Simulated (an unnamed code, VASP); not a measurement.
Two plane-wave programs on C

```xyz
4
Lattice="1.2280 -2.1271 0.0000 1.2280 2.1271 0.0000 0.0000 0.0000 7.1733" Properties=species:S:1:pos:R:3 pbc="T T T"
C     1.2280    1.7724    5.4025
C     1.2280   -0.3547    1.7708
C     1.2280   -1.7724    1.7708
C     1.2280    0.3547    5.4025
```

Alike in both runs: task relaxation of cell and atoms; functional PBE; k mesh 12 × 12 × 4; occupations gaussian, width 0.1 eV; no spin polarisation.

|  | VASP | unnamed code |
| --- | --- | --- |
| version | VASP 6.6.1 | unnamed code |
| potentials or method | VASP PAW PBE potentials, release 64 (C_h) | scalar-relativistic, plane waves, PAW |
| plane-wave cutoff (eV) | 1300 | 420 |
| valence electrons in the cell | 16 | 16 |

```csv
,VASP,unnamed code,unnamed code less VASP
"gap on the k mesh at the Fermi level, each at its own relaxed structure (eV)",none,none,-
relaxed volume (Å³/atom),10.93,11.05,+0.118
relaxed length of the cell vector where the two differ most in proportion (Å),8.302,8.388,+0.0864
```

A gap of «none» marks a metal or a gap that the smearing closes.

Noted on VASP's run: the volume moved by over 15 %.

Run times:

|  | VASP | unnamed code |
| --- | --- | --- |
| wall time | not given | 89 s |
| run on | 1 core | 1 thread |
| processor | Intel Xeon Platinum 8259CL (Skylake/Cascade Lake) | Arm Neoverse V1 |
| launch command | `mpirun -np 1 vasp_std > vasp.out` | `dft run input.yaml --threads 1 --pin off --max-ram 2560MiB --backend cpu --events-out ev --progress --plain --runs-dir out` |

Each run was timed once on a shared host, so it is rough. The unnamed code's time covers its whole relaxation, of 23 steps. The unnamed code was a development build. These times show the scale of the cost.
